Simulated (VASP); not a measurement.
Wanted: the native input for a VASP 6.6.1 run.

| Item | Value |
| --- | --- |
| Task | relaxation of shape and atoms at fixed volume |
| Functional | PBEsol |
| Potentials or basis | VASP PAW PBE potentials, release 64 (Br) |
| Cutoff | 500 eV |
| k mesh | 14 × 14 × 8 |
| Occupations | fermi-dirac, width 0.1 eV |
| Spin | no spin polarisation |
| Dipole correction | no |
| Further INCAR settings | ALGO = Normal; EDIFF = 1e-07; IBRION = 2; EDIFFG = -0.005; NSW = 50; ISIF = 4 |

The structure of Br lies in POSCAR:

```
Br
1.0
    3.4147295766      0.0000000000      0.0000000000
   -1.7073647883      2.9572425604      0.0000000000
    0.0000000000      0.0000000000      3.9041675786
Br
2
Direct
    0.3333333333      0.6666666667      0.2500000000
    0.6666666667      0.3333333333      0.7500000000
```

One way to write it, as run:

INCAR

```
ALGO = Normal ; EDIFF = 1E-7
EDIFFG = -0.005 ; ENCUT = 500
GGA = PS ; GGA_COMPAT = F
IBRION = 2 ; ISIF = 4
ISMEAR = -1 ; LASPH = T
LCHARG = F ; LREAL = F
LWAVE = F ; NELM = 120
NELMIN = 4 ; NSW = 50
PREC = Accurate ; SIGMA = 0.1
```

KPOINTS

```
k-points
0
Gamma
  14 14 8
```

Potentials or basis: VASP PAW PBE potentials, release 64 (Br).

Run with:

```console
$ cat potpaw_PBE.64/Br/POTCAR > POTCAR
$ mpirun -np 1 vasp_std > vasp.out
```

It gave:

```yaml
Energy_gained_by_relaxing: 77.1 meV/atom
Ionic_steps: 18
Pressure_after_relaxing: 16.0 GPa
Band_gap_on_the_k_mesh: zero (bands 7 and 8 overlap by 2.72 eV)
```

Caveat: the PAW data sets were made with another functional, which shifts forces and pressure a little.

Wall time 4.2 min on 1 thread of Intel Xeon 8481C, on a shared host, peak memory 0.19 GiB.
